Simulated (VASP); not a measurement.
Input of a VASP 6.6.1 run:

INCAR

```
PREC = Accurate
ENCUT = 600
EDIFF = 1E-6
ISMEAR = 0
SIGMA = 0.02
LREAL = F
LASPH = T
NELM = 80
ALGO = Normal
ISIF = 3
LWAVE = F
LCHARG = F
GGA = PE
IBRION = 2
NSW = 100
EDIFFG = -0.01
KPAR = 2
```

The input KPOINTS:

```
Automatic mesh
0
Gamma
  6 6 6
```

POSCAR

```
SnPb3O4
1.0
    5.6614518487      0.0000000000      0.0000000000
    0.0000000000      5.6614518487      0.0000000000
    0.0000000000      0.0000000000      5.3719522660
Sn Pb O
1 3 4
Direct
    0.0000000000      0.0000000000      0.7985340538
    0.0000000000      0.5000000000      0.2255384354
    0.5000000000      0.0000000000      0.2255384354
    0.5000000000      0.5000000000      0.7720306486
    0.7546674876      0.7546674876      0.9945896067
    0.2453325124      0.2453325124      0.9945896067
    0.7546674876      0.2453325124      0.9945896067
    0.2453325124      0.7546674876      0.9945896067
```

Potentials or basis: VASP PAW PBE potentials, release 64 (Sn_d, Pb_d, O).

Run with:

```console
$ cat potpaw_PBE.64/Sn_d/POTCAR potpaw_PBE.64/Pb_d/POTCAR potpaw_PBE.64/O/POTCAR > POTCAR
$ mpirun -np 2 vasp_std > vasp.out
```

**Question.** What does it give for the relaxed cell?

**Answer.** a = 5.660 Å, b = 5.660 Å, c = 5.381 Å, α = 90.00°, β = 90.00°, γ = 90.00°.

**Question.** What does it give for the space group after relaxing (to 0.1 Å)?

**Answer.** P4mm (No. 99).

Step by step:
```
step  energy change (eV)  largest force (eV/Å)  pressure (GPa)  volume (Å³)
   1              0.0000                0.0979            0.14       172.18
   2             -0.0004                0.0330           -0.16       172.66
   3             -0.0005                0.0207           -0.07       172.51
   4             -0.0006                0.0077           -0.02       172.38
```

Cost: the PBE cell relaxation behind this (8 atoms in its input) took 7.1 min (wall time) on 2 MPI ranks of AMD EPYC 9R45 (Zen 5). The host was shared with other jobs, which can slow a run.
